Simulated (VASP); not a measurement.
A run of VASP 6.6.1 is set up as follows.

INCAR

```
SYSTEM = Fe
ALGO = Normal
EDIFF = 1E-6
ENCUT = 520
GGA = RP
ISIF = 2
ISMEAR = -1
LASPH = .True.
LCHARG = .True.
LELF = .True.
LREAL = .False.
LVHAR = .True.
LWAVE = .False.
NBANDS = 10
NELM = 80
PREC = Accurate
SIGMA = 0.1
```

The input KPOINTS:

```
k-points
0
Gamma
  25 25 25
  0 0 0
```

File POSCAR:

```
Fe
1.0
    0.0000000000      1.7378793490      1.7378793490
    1.7378793490      0.0000000000      1.7378793490
    1.7378793490      1.7378793490      0.0000000000
Fe
1
Direct
    0.0000000000      0.0000000000      0.0000000000
```

Potentials or basis: VASP PAW PBE potentials, release 64 (Fe).

Run with:

```sh
$ cat potpaw_PBE.64/Fe/POTCAR > POTCAR
$ mpirun -np 1 vasp_std > vasp.out
```

(1) Predict the band gap on the k mesh.

(2) Estimate the pressure.

## Answers

(1) zero (band 4 reaches 7.85 eV, above the bottom of band 5 at 5.85 eV).

(2) -0.5 GPa.

Caveat: the PAW data sets were made with another functional, which shifts forces and pressure a little; the run has no spin polarisation.

Run time: the RPBE single point behind this took 89 s on one MPI rank of AMD EPYC 7R13. The host was shared with other jobs, which can slow a run.
